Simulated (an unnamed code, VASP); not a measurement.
**BiTe3: VASP beside the unnamed code**

```xyz
4
Lattice="6.0413 0.0000 0.0000 0.0000 6.0413 0.0000 0.0000 0.0000 6.0413" Properties=species:S:1:pos:R:3 pbc="T T T"
Bi    0.0000    0.0000    0.0000
Te    3.0206    0.0000    0.0000
Te    0.0000    0.0000    3.0206
Te    0.0000    3.0206    0.0000
```

Alike in both runs: task single point; functional HSE06; k mesh 4 × 4 × 4; occupations gaussian, width 0.05 eV; no spin polarisation.

```csv
,VASP,unnamed code
version,VASP 6.6.1,unnamed code
potentials or method,"VASP PAW PBE potentials, release 64 (Bi_d, Te)","scalar-relativistic, plane waves, PAW"
plane-wave cutoff (eV),520,420
valence electrons in the cell,33,63
```

```tsv
	VASP	unnamed code	unnamed code less VASP
gap on the k mesh at the Fermi level (eV)	none	none	-
pressure (GPa)	-1.0	-0.9	+0.12
```

A gap of «none» marks a metal or a gap that the smearing closes. VASP's potentials hold 33 valence electrons a cell and the unnamed code's 63, so a difference there can come from the potentials and not from the codes. The unnamed code's warnings: filled band counts differ across k points, stress exchange threshold loose, stress scf threshold loose, xc potential rough in thin density.

Neither program's run includes spin-orbit coupling.

Cost of the runs:

- unnamed code: 75 s of wall time on 2 threads of an Arm Neoverse V2, started by `dft run input.yaml --threads 2 --pin off --max-ram 2662MiB --backend cpu --events-out ev --progress --plain --runs-dir out`.

Each run was timed once on a shared host, so it is rough. A run may also have computed things that aren't shown. The unnamed code was a development build. These times show the scale of the cost.
